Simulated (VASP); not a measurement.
# WSe2 (m.a) in VASP: single point with PBEsol+D3(BJ)

Aim: the single point of WSe2 (m.a) with PBEsol+D3(BJ).

All numbers are computed with VASP 6.6.1; they aren't measurements. Logs are shortened: lines on timing, memory, paths and dates and some standing lists are left out, and cuts for length are marked.

### Step 1. The cell of the first run

The cell holds a slab with vacuum, 3 atoms: a = 3.280 Å, b = 3.280 Å, c = 24.420 Å, α = 90.00°, β = 90.00°, γ = 120.00°.

### Step 2. Single point, PBEsol+D3(BJ)

INCAR

```
SYSTEM = WSe2
  PREC = Accurate
  ENCUT = 400
  EDIFF = 1E-6
  ISMEAR = 0
  SIGMA = 0.04
  LREAL = .FALSE.
  LASPH = .TRUE.
  NELM = 120
  ALGO = Normal
  ISIF = 2
  LWAVE = .FALSE.
  LCHARG = .FALSE.
  LDIPOL = .TRUE.
  IDIPOL = 3
  DIPOL = 0.5 0.5 0.388
  GGA = PS
  IVDW = 12
  NBANDS = 20
  GGA_COMPAT = .FALSE.
  NELMDL = -8
```

KPOINTS

```
Automatic mesh
0
G
  12 12 1
  0 0 0
```

POSCAR

```
WSe2
1.0
    3.2803623925      0.0000000000      0.0000000000
   -1.6401811963      2.8408771656      0.0000000000
    0.0000000000      0.0000000000     24.4200000000
Se W
2 1
Direct
    0.6666666667      0.3333333333      0.3194701839
    0.6666666667      0.3333333333      0.4555909971
    0.3333333333      0.6666666667      0.3877246991
```

Potentials or basis: VASP PAW PBE potentials, release 64 (Se, W_sv).

Started as:

```bash
$ cat potpaw_PBE.64/Se/POTCAR potpaw_PBE.64/W_sv/POTCAR > POTCAR
$ mpirun -np 1 vasp_std > vasp.out
```

OUTCAR:

```text
SYSTEM = WSe2
   PREC = Accurate
   ENCUT = 400
   EDIFF = 1E-6
   ISMEAR = 0
   LREAL = .FALSE.
   LASPH = .TRUE.
   NELM = 120
   ISIF = 2
   GGA = PS
   IVDW = 12
   NELMDL = -8
 IVDW          = 12

 ion  position               nearest neighbor table
   1  0.667  0.333  0.319-   3 2.52   3 2.52   3 2.52
   2  0.667  0.333  0.456-   3 2.52   3 2.52   3 2.52
   3  0.333  0.667  0.388-   2 2.52   2 2.52   2 2.52   1 2.52   1 2.52   1 2.52

  LATTYP: Found a hexagonal cell.
 ALAT       =     3.2803623925
 C/A-ratio  =     7.4442994639

  Lattice vectors:

 A1 = (   3.2803623925,   0.0000000000,   0.0000000000)
 A2 = (  -1.6401811963,   2.8408771656,   0.0000000000)
 A3 = (   0.0000000000,   0.0000000000,  24.4200000000)

Analysis of symmetry for initial positions (statically):
=====================================================================
 Subroutine PRICEL returns:
 Original cell was already a primitive cell.

 Routine SETGRP: Setting up the symmetry group for a
 hexagonal supercell.

 Subroutine GETGRP returns: Found  6 space group operations
 (whereof  6 operations were pure point group operations)
 out of a pool of 24 trial point group operations.

The static configuration has the point symmetry C_3v.

Analysis of symmetry for dynamics (positions and initial velocities):
=====================================================================
 Subroutine PRICEL returns:
 Original cell was already a primitive cell.

 Routine SETGRP: Setting up the symmetry group for a
 hexagonal supercell.

 Subroutine GETGRP returns: Found  6 space group operations
 (whereof  6 operations were pure point group operations)
 out of a pool of 24 trial point group operations.

The dynamic configuration has the point symmetry C_3v.

 Subroutine INISYM returns: Found  6 space group operations
 (whereof  6 operations are pure point group operations),
 and found     1 'primitive' translations

----------------------------------------------------------------------------------------

                                     Primitive cell

  volume of cell :     227.5726

  direct lattice vectors                    reciprocal lattice vectors
     3.280362392  0.000000000  0.000000000     0.304844368  0.176001978  0.000000000
    -1.640181196  2.840877166  0.000000000     0.000000000  0.352003956  0.000000000
     0.000000000  0.000000000 24.420000000     0.000000000  0.000000000  0.040950041

[... 83 lines left out ...]
   IBRION =     -1    ionic relax: 0-MD 1-quasi-New 2-CG
   NFREE  =      0    steps in history (QN), initial steepest desc. (CG)
   ISIF   =      2    stress and relaxation
   ISYM   =      2    0-nonsym 1-usesym 2-fastsym
   POTIM  = 0.5000    time-step for ionic-motion
   TEBEG  =    0.0;   TEEND  =   0.0 temperature during run
   PSTRESS=    0.0 pullay stress
   NELECT =      26.0000    total number of electrons
   NUPDOWN=      -1.0000    fix difference up-down
   EMIN   =  10.00;   EMAX   =-10.00  energy-range for DOS
   EFERMI =   0.00;   METHOD = LEGACY
   ISMEAR =     0;   SIGMA  =   0.04  broadening in eV -4-tet -1-fermi 0-gaus
   EFERMI_NEDOS =   21; number of points for ismear=-14 and -15
   IALGO  =     38    algorithm
   IMIX   =      4    mixing-type and parameters
     AMIX     =   0.40;   BMIX     =  1.00
     AMIX_MAG =   1.60;   BMIX_MAG =  1.00
  volume/ion in A,a.u.               =      75.86       511.91
  Fermi-wavevector in a.u.,A,eV,Ry     =   0.794376  1.501152  8.585722  0.631033
  Thomas-Fermi vector in A             =   1.900496
   LORBIT       =      0    0 simple, 1 ext, 2 COOP (PROOUT), +10 PAW based schemes
   GGA     = PS    functional components
   LHFCALC =     F    Hartree Fock is set to
   AEXX    =    0.0000 exact exchange contribution
   IVDW    =    12    specifies the selected vdW correction
   LEPSILON=     F    determine dielectric tensor
   LRPA    =     F    only Hartree local field effects (RPA)
 non-spin polarized calculation
 Gauss-broadening in eV      SIGMA  =   0.04
  energy-cutoff  :      400.00
  volume of cell :      227.57
 maximum number of plane-waves:      4183
 NGX is ok and might be reduce to    24
   NGX = 11   NGY = 11   NGZ = 79

 dipolmoment           0.000000      0.000000     -0.000000 electrons x Angstroem

 number of electron      25.9999998 magnetization

 dipolmoment           0.000000      0.000000      0.000463 electrons x Angstroem

 Free energy of the ion-electron system (eV)
  ---------------------------------------------------
  ext. energy  EPLUGINS =         0.00000000
  ---------------------------------------------------
  free energy    TOTEN  =       -23.23168609 eV

  energy without entropy =      -23.23168609  energy(sigma->0) =      -23.23168609

 E-fermi :  -2.0215     XC(G=0):  -3.3085

 val. band max:       -2.2317752317   @ k =   0.3333   0.3333   0.0000
 cond. band min:      -0.5993229921   @ k =   0.3333   0.3333   0.0000
 fundamental gap:      1.6324522396
 Fermi energy:        -2.0214542699

 k-point     1 :       0.0000    0.0000    0.0000
  band No.  band energies     occupation
      1     -76.1743      2.00000
      2     -40.4347      2.00000
      3     -40.2966      2.00000
      4     -40.2966      2.00000
      5     -17.1212      2.00000
      6     -15.7918      2.00000
[... 426 lines left out ...]
     19       4.2748      0.00000
     20       6.5010      0.00000

------------------------ aborting loop because EDIFF is reached ----------------------------------------

 vacuum level on the upper side and lower side of the slab       (xc-potential included)        -0.007        -0.015

 Edisp (eV)   -0.85677

 E8    (eV) :    -0.5975

  FORCE on cell =-STRESS in cart. coord.  units (eV):
  Direction    XX          YY          ZZ          XY          YZ          ZX
  --------------------------------------------------------------------------------------
  -------------------------------------------------------------------------------------
  Total      -0.87186    -0.87186     0.38074     0.00000     0.00000    -0.00000
  in kB      -6.13813    -6.13813     2.68052     0.00000     0.00000    -0.00000
  external pressure =       -3.20 kB  Pullay stress =        0.00 kB

 VOLUME and BASIS-vectors are now :
 -----------------------------------------------------------------------------
  energy-cutoff  :      400.00
  volume of cell :      227.57
      direct lattice vectors                 reciprocal lattice vectors
     3.280362392  0.000000000  0.000000000     0.304844368  0.176001978  0.000000000
    -1.640181196  2.840877166  0.000000000     0.000000000  0.352003956  0.000000000
     0.000000000  0.000000000 24.420000000     0.000000000  0.000000000  0.040950041

 POSITION                                       TOTAL-FORCE (eV/Angst)
 -----------------------------------------------------------------------------------
      1.64018      0.94696      7.80146        -0.000000      0.000000     -0.052138
      1.64018      0.94696     11.12553        -0.000000      0.000000      0.195813
     -0.00000      1.89392      9.46824         0.000000     -0.000000     -0.143675
 -----------------------------------------------------------------------------------
    total drift:                                0.000000     -0.000000     -0.000100

  FREE ENERGIE OF THE ION-ELECTRON SYSTEM (eV)
  ---------------------------------------------------
  free  energy   TOTEN  =       -24.0884579950 eV

  energy  without entropy=      -24.0884579950  energy(sigma->0) =      -24.08845800

 vacuum level on the upper side and lower side of the slab         2.907         2.896
```

stdout:

```text
POSCAR found type information on POSCAR SeW
 POSCAR found :  2 types and       3 ions
 scaLAPACK will be used
 -----------------------------------------------------------------------------
|                                                                             |
|                                                                             |
|     You enforced a specific xc type in the INCAR file but a different       |
|     I HOPE YOU KNOW WHAT YOU ARE DOING!                                     |
|                                                                             |
 -----------------------------------------------------------------------------

 LDA part: xc-table for (Slater+PW92), standard interpolation
 POSCAR, INCAR and KPOINTS ok, starting setup
 FFT: planning ... GRIDC
 FFT: planning ... GRID_SOFT
 FFT: planning ... GRID
 WAVECAR not read
 entering main loop
```

It took 65 s on 1 thread of Intel Xeon 6975P-C (Granite Rapids), shared host; peak memory 0.3 GiB.

What came out:

```
Free energy                : -24.0885 eV
Largest force              : 0.196 eV/Å
Band gap on the k mesh     : 1.63 eV, direct
Dispersion energy per atom : -0.286 eV
```

Forces in eV/Å, atoms in the order of the input:
```
Se   0.000  0.000 -0.052
Se   0.000  0.000  0.196
W    0.000  0.000 -0.144
```

Levels at points of the mesh, in eV from the valence-band top:
```csv
k point,band 9,band 10,band 11,band 12,band 13,band 14,band 15,band 16,band 17,band 18
"(0.00, 0.00, 0.00)",-2.39,-2.18,-1.22,-1.22,-0.35,3.05,3.05,3.26,3.26,4.41
"(0.50, 0.00, 0.00)",-4.24,-3.04,-2.13,-1.01,-0.89,2.49,2.85,3.78,4.43,4.56
```

Caveat: the PAW data sets were made with another functional, which shifts forces and pressure a little; spin-orbit coupling is left out, which moves the levels of the heavy elements.
